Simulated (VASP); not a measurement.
Here is a VASP 6.6.1 calculation.

File INCAR:

```
PREC = Accurate
ENCUT = 520
EDIFF = 1E-6
ISMEAR = -1
SIGMA = 0.02
LREAL = F
LASPH = T
NELM = 100
ALGO = Normal
ISIF = 2
LWAVE = F
LCHARG = F
GGA = PE
NBANDS = 21
```

The input KPOINTS:

```
regular mesh
0
Gamma
  12 12 4
```

The input POSCAR:

```
ZnAs2C
1.0
    3.5922618386      0.0000000000      0.0000000000
   -1.7961309193      3.1109900093      0.0000000000
    0.0000000000      0.0000000000      6.1809852877
Zn C As
1 1 2
Direct
    0.3333333333      0.6666666667      0.0066982408
    0.6666666667      0.3333333333      0.5142215090
    0.3333333333      0.6666666667      0.3980888490
    0.6666666667      0.3333333333      0.8309914013
```

Potentials or basis: VASP PAW PBE potentials, release 64 (Zn, C, As).

The run is started by

```sh
$ cat potpaw_PBE.64/Zn/POTCAR potpaw_PBE.64/C/POTCAR potpaw_PBE.64/As/POTCAR > POTCAR
$ mpirun -np 1 vasp_std > vasp.out
```

Question: What does it give for the band gap on the k mesh?

Answer: Zero (bands 13 and 14 overlap by 1.84 eV).

Question: What does it give for the largest force?

Answer: 0.221 eV/Å.

Question: Estimate the pressure.

Answer: 3.1 GPa.

Forces in eV/Å, atoms in the order of the input:
```
Zn   0.000  0.000  0.199
C    0.000  0.000 -0.221
As   0.000  0.000  0.146
As   0.000  0.000 -0.123
```

Caveat: the cell stands under pressure.

Cost: the PBE single point behind this (4 atoms in its input) took 50 s on one MPI rank of Intel Xeon Platinum 8488C (Sapphire Rapids). The host was shared, so the time is rough.
